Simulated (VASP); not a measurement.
Wanted: the native input for a VASP 6.6.1 run.

```yaml
Task: single point
Functional: LDA
Potentials_or_basis: VASP PAW LDA potentials, release 64 (In_d, Ga_d, P)
Cutoff: 500 eV
k_mesh: 4 × 4 × 4
Occupations: fermi-dirac, width 0.02 eV
Spin: no spin polarisation
Dipole_correction: no
Further_INCAR_settings: ALGO = Normal; EDIFF = 1e-06; NBANDS = 26
```

The structure of InGaP2 lies in POSCAR:

```
InGaP2
1.0
    2.0273717700      1.1705036300      6.6343427700
   -2.0273717700      1.1705036300      6.6343427700
    0.0000000000     -2.3410072700      6.6343427700
In Ga P
1 1 2
Direct
    0.5002470011      0.5002470011      0.5002469989
    0.0002189998      0.0002189998      0.0002189998
    0.1195750002      0.1195750002      0.1195749997
    0.6299580010      0.6299580010      0.6299579983
```

One way to write it, as run:

INCAR

```
SYSTEM = InGaP2
  ALGO = Normal
  EDIFF = 1E-6
  ENCUT = 500
  GGA_COMPAT = .False.
  ISIF = 2
  ISMEAR = -1
  LASPH = .True.
  LCHARG = .False.
  LREAL = .False.
  LWAVE = .False.
  NBANDS = 26
  NELM = 120
  PREC = Accurate
  SIGMA = 0.02
```

KPOINTS

```
k-points
0
Gamma
  4 4 4
  0 0 0
```

Potentials or basis: VASP PAW LDA potentials, release 64 (In_d, Ga_d, P).

Launch:

```console
$ cat potpaw_LDA.64/In_d/POTCAR potpaw_LDA.64/Ga_d/POTCAR potpaw_LDA.64/P/POTCAR > POTCAR
$ mpirun -np 1 vasp_std > vasp.out
```

It gave:

| Property | Result |
| --- | --- |
| Pressure | -4.3 GPa |
| Largest force | 0.057 eV/Å |
| Band gap on the k mesh | 0.37 eV |

Caveat: the k points lie up to 0.45 Å⁻¹ apart; semilocal functionals underestimate gaps, and a narrow one can read as zero; spin-orbit coupling is left out, which moves the levels of the heavy elements.

It took 84 s on 1 thread of Intel Xeon 8481C (shared host), peak memory 0.31 GiB.
